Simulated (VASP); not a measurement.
# PtSe2 in VASP: single point with r2SCAN

Aim: the single point of PtSe2 with r2SCAN.

Everything below comes from runs of VASP 6.6.1. Logs are shortened: lines on timing, memory, paths and dates and some standing lists are left out, and cuts for length are marked.

**1. The cell of the first run**

The cell holds a sheet with vacuum, 3 atoms: a = 3.707 Å, b = 3.707 Å, c = 18.649 Å, α = 90.00°, β = 90.00°, γ = 120.00°.

**2. Single point, r2SCAN**

POSCAR reads:

```
PtSe2
1.0
    3.7069206281      0.0000000000      0.0000000000
   -1.8534603140      3.2102874337      0.0000000000
    0.0000000000      0.0000000000     18.6490970584
Se Pt
2 1
Direct
    0.3333333333      0.6666666667      0.4289751925
    0.6666666667      0.3333333333      0.5710248075
    0.0000000000      0.0000000000      0.5000000000
```

INCAR.step1 reads:

```
PREC = Accurate
ENCUT = 440
ISMEAR = 0
SIGMA = 0.03
LREAL = F
LASPH = T
NELM = 120
LDIPOL = T
IDIPOL = 3
DIPOL = 0.5 0.5 0.500
NBANDS = 18
GGA = PE
ALGO = Normal
EDIFF = 1E-5
LWAVE = T
LCHARG = F
GGA_COMPAT = F
NELMDL = -8
```

INCAR.step2 reads:

```
PREC = Accurate
ENCUT = 440
EDIFF = 1E-6
ISMEAR = 0
SIGMA = 0.03
LREAL = F
LASPH = T
NELM = 120
ALGO = Normal
ISIF = 2
LWAVE = F
LCHARG = F
LDIPOL = T
IDIPOL = 3
DIPOL = 0.5 0.5 0.500
METAGGA = R2SCAN
LMIXTAU = T
NBANDS = 18
ISTART = 1
GGA_COMPAT = F
```

KPOINTS reads:

```
Automatic mesh
0
Gamma
  12 12 1
```

Potentials or basis: VASP PAW PBE potentials, release 64 (Se, Pt).

The run is started by

```
$ cat potpaw_PBE.64/Se/POTCAR potpaw_PBE.64/Pt/POTCAR > POTCAR
$ cp INCAR.step1 INCAR
$ mpirun -np 1 vasp_std > vasp.out
$ cp INCAR.step2 INCAR
$ mpirun -np 1 vasp_std > vasp.out
```

OUTCAR:

```text
PREC = Accurate
   ENCUT = 440
   EDIFF = 1E-6
   ISMEAR = 0
   LREAL = F
   LASPH = T
   NELM = 120
   ISIF = 2
   METAGGA = R2SCAN
   ISTART = 1

 ion  position               nearest neighbor table
   1  0.333  0.667  0.429-   3 2.52   3 2.52   3 2.52
   2  0.667  0.333  0.571-   3 2.52   3 2.52   3 2.52
   3  0.000  0.000  0.500-   1 2.52   2 2.52   1 2.52   2 2.52   2 2.52   1 2.52

  LATTYP: Found a hexagonal cell.
 ALAT       =     3.7069206281
 C/A-ratio  =     5.0308865307

  Lattice vectors:

 A1 = (   3.7069206281,   0.0000000000,   0.0000000000)
 A2 = (  -1.8534603140,   3.2102874337,   0.0000000000)
 A3 = (   0.0000000000,   0.0000000000,  18.6490970584)

Analysis of symmetry for initial positions (statically):
=====================================================================
 Subroutine PRICEL returns:
 Original cell was already a primitive cell.

 Routine SETGRP: Setting up the symmetry group for a
 hexagonal supercell.

 Subroutine GETGRP returns: Found 12 space group operations
 (whereof 12 operations were pure point group operations)
 out of a pool of 24 trial point group operations.

The static configuration has the point symmetry D_3d.

Analysis of symmetry for dynamics (positions and initial velocities):
=====================================================================
 Subroutine PRICEL returns:
 Original cell was already a primitive cell.

 Routine SETGRP: Setting up the symmetry group for a
 hexagonal supercell.

 Subroutine GETGRP returns: Found 12 space group operations
 (whereof 12 operations were pure point group operations)
 out of a pool of 24 trial point group operations.

The dynamic configuration has the point symmetry D_3d.

 Subroutine INISYM returns: Found 12 space group operations
 (whereof 12 operations are pure point group operations),
 and found     1 'primitive' translations

----------------------------------------------------------------------------------------

                                     Primitive cell

  volume of cell :     221.9295

  direct lattice vectors                    reciprocal lattice vectors
     3.706920628  0.000000000  0.000000000     0.269765690  0.155749294  0.000000000
    -1.853460314  3.210287434  0.000000000     0.000000000  0.311498587  0.000000000
     0.000000000  0.000000000 18.649097058     0.000000000  0.000000000  0.053621899

  length of vectors
     3.706920628  3.706920628 18.649097058     0.311498587  0.311498587  0.053621899

  position of ions in fractional coordinates (direct lattice)
[... 81 lines left out ...]
   ISIF   =      2    stress and relaxation
   ISYM   =      2    0-nonsym 1-usesym 2-fastsym
   POTIM  = 0.5000    time-step for ionic-motion
   TEBEG  =    0.0;   TEEND  =   0.0 temperature during run
   PSTRESS=    0.0 pullay stress
   NELECT =      22.0000    total number of electrons
   NUPDOWN=      -1.0000    fix difference up-down
   EMIN   =  10.00;   EMAX   =-10.00  energy-range for DOS
   EFERMI =   0.00;   METHOD = LEGACY
   ISMEAR =     0;   SIGMA  =   0.03  broadening in eV -4-tet -1-fermi 0-gaus
   EFERMI_NEDOS =   21; number of points for ismear=-14 and -15
   IALGO  =     38    algorithm
   IMIX   =      4    mixing-type and parameters
     AMIX     =   0.40;   BMIX     =  1.00
     AMIX_MAG =   1.60;   BMIX_MAG =  1.00
  volume/ion in A,a.u.               =      73.98       499.22
  Fermi-wavevector in a.u.,A,eV,Ry     =   0.757665  1.431780  7.810515  0.574057
  Thomas-Fermi vector in A             =   1.856062
   LORBIT       =      0    0 simple, 1 ext, 2 COOP (PROOUT), +10 PAW based schemes
   METAGGA = R2SCAN    functional components
   LHFCALC =     F    Hartree Fock is set to
   AEXX    =    0.0000 exact exchange contribution
   IVDW    =     0    specifies the selected vdW correction
   LEPSILON=     F    determine dielectric tensor
   LRPA    =     F    only Hartree local field effects (RPA)
 non-spin polarized calculation
 Gauss-broadening in eV      SIGMA  =   0.03
  energy-cutoff  :      440.00
  volume of cell :      221.93
 maximum number of plane-waves:      4693
 NGX is ok and might be reduce to    28

 number of electron      21.9999999 magnetization

 dipolmoment           0.000000      0.000000     -0.000000 electrons x Angstroem

 Free energy of the ion-electron system (eV)
  ---------------------------------------------------
  ext. energy  EPLUGINS =         0.00000000
  ---------------------------------------------------
  free energy    TOTEN  =       -81.44119531 eV

  energy without entropy =      -81.44119531  energy(sigma->0) =      -81.44119531

 E-fermi :  -2.7848     XC(G=0):  -3.6122

 val. band max:       -2.9207813979   @ k =   0.0833   0.0000   0.0000
 cond. band min:      -1.3329464430   @ k =   0.2500   0.0000   0.0000
 fundamental gap:      1.5878349549
 Fermi energy:        -2.7847838602

 k-point     1 :       0.0000    0.0000    0.0000
  band No.  band energies     occupation
      1     -17.4734      2.00000
      2     -15.6296      2.00000
      3      -8.2398      2.00000
      4      -8.1797      2.00000
      5      -8.1797      2.00000
      6      -5.9264      2.00000
[... 376 lines left out ...]
      5      -7.9694      2.00000
      6      -6.4924      2.00000
[... 10 lines left out ...]
     17       6.6329      0.00000
     18       6.7961      0.00000

------------------------ aborting loop because EDIFF is reached ----------------------------------------

 vacuum level on the upper side and lower side of the slab       (xc-potential included)        -0.042        -0.042

  FORCE on cell =-STRESS in cart. coord.  units (eV):
  Direction    XX          YY          ZZ          XY          YZ          ZX
  --------------------------------------------------------------------------------------
  -------------------------------------------------------------------------------------
  Total       -0.2658642     -0.2658642     -0.2658101     -0.0000000      0.0000000     -0.0000000
  in kB       -1.9193555     -1.9193555     -1.9189652     -0.0000000      0.0000000     -0.0000000
  external PRESSURE =      -1.9192254 kB  Pullay stress =       0.0000000 kB

 VOLUME and BASIS-vectors are now :
 -----------------------------------------------------------------------------
  energy-cutoff  :      440.00
  volume of cell :      221.93
      direct lattice vectors                 reciprocal lattice vectors
     3.706920628  0.000000000  0.000000000     0.269765690  0.155749294  0.000000000
    -1.853460314  3.210287434  0.000000000     0.000000000  0.311498587  0.000000000
     0.000000000  0.000000000 18.649097058     0.000000000  0.000000000  0.053621899

 POSITION                                       TOTAL-FORCE (eV/Angst)
 -----------------------------------------------------------------------------------
     -0.00000      2.14019      8.00000        -0.000000      0.000000      0.095535
      1.85346      1.07010     10.64910         0.000000     -0.000000     -0.095535
      0.00000      0.00000      9.32455         0.000000      0.000000      0.000000
 -----------------------------------------------------------------------------------
    total drift:                                0.000000      0.000000      0.000000

  FREE ENERGIE OF THE ION-ELECTRON SYSTEM (eV)
  ---------------------------------------------------
  free  energy   TOTEN  =       -81.4411953090 eV

  energy  without entropy=      -81.4411953090  energy(sigma->0) =      -81.44119531

 vacuum level on the upper side and lower side of the slab         3.030         3.030
```

OUTCAR.step1:

```text
PREC = Accurate
   ENCUT = 440
   ISMEAR = 0
   LREAL = F
   LASPH = T
   NELM = 120
   GGA = PE
[... 621 lines left out ...]
      1.85346      1.07010     10.64910         0.000000     -0.000000      0.074773
      0.00000      0.00000      9.32455         0.000000      0.000000      0.000000
 -----------------------------------------------------------------------------------
    total drift:                               -0.000000      0.000000      0.000000

  FREE ENERGIE OF THE ION-ELECTRON SYSTEM (eV)
  ---------------------------------------------------
  free  energy   TOTEN  =       -14.2872058587 eV

  energy  without entropy=      -14.2872058587  energy(sigma->0) =      -14.28720586

 vacuum level on the upper side and lower side of the slab         2.753         2.753
```

It took 6.8 min on 1 thread of Intel Xeon 8481C, shared host; peak memory 0.37 GiB.

What came out:

```yaml
Free_energy: -81.4412 eV
Largest_force: 0.096 eV/Å
Band_gap_on_the_k_mesh: 1.59 eV (least direct gap 1.87 eV)
```

Forces on the atoms (eV/Å):
```
Se   0.000  0.000  0.096
Se   0.000  0.000 -0.096
Pt   0.000  0.000  0.000
```

Levels at points of the mesh, in eV from the valence-band top:
```
           k point  band 9  band 10  band 11  band 12  band 13  band 14
(0.00, 0.00, 0.00)   -0.65     0.00     0.00     3.15     3.15     5.25
(0.50, 0.00, 0.00)   -2.05    -1.84    -1.49     2.61     2.88     5.09
```

Caveat: the PAW data sets were made with another functional, which shifts forces and pressure a little; spin-orbit coupling is left out, which moves the levels of the heavy elements.
